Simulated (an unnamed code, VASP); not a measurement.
**Sc in VASP and in the unnamed code**

```
Sc
1.0
    -1.87648    1.87648    1.75062
     1.87648   -1.87648    1.75062
     1.87648    1.87648   -1.75062
Sc
1
Direct
  0.00000 0.00000 0.00000
```

Alike in both runs: task relaxation of cell and atoms; functional PBE; k mesh 6 × 6 × 6; occupations gaussian, width 0.1 eV; no spin polarisation.

|  | VASP | unnamed code |
| --- | --- | --- |
| version | VASP 6.6.1 | unnamed code |
| potentials or method | VASP PAW PBE potentials, release 64 (Sc_sv) | scalar-relativistic, plane waves, PAW |
| plane-wave cutoff (eV) | 600 | 420 |
| valence electrons in the cell | 11 | 11 |

```csv
,VASP,unnamed code,unnamed code less VASP
"gap on the k mesh at the Fermi level, each at its own relaxed structure (eV)",none,none,-
relaxed volume (Å³/atom),25.00,24.98,-0.017
relaxed length of the cell vector where the two differ most in proportion (Å),3.193,3.193,-0.0009
```

A gap of «none» marks a metal or a gap that the smearing closes.

The k mesh is coarse, so the values compare programs but aren't converged.
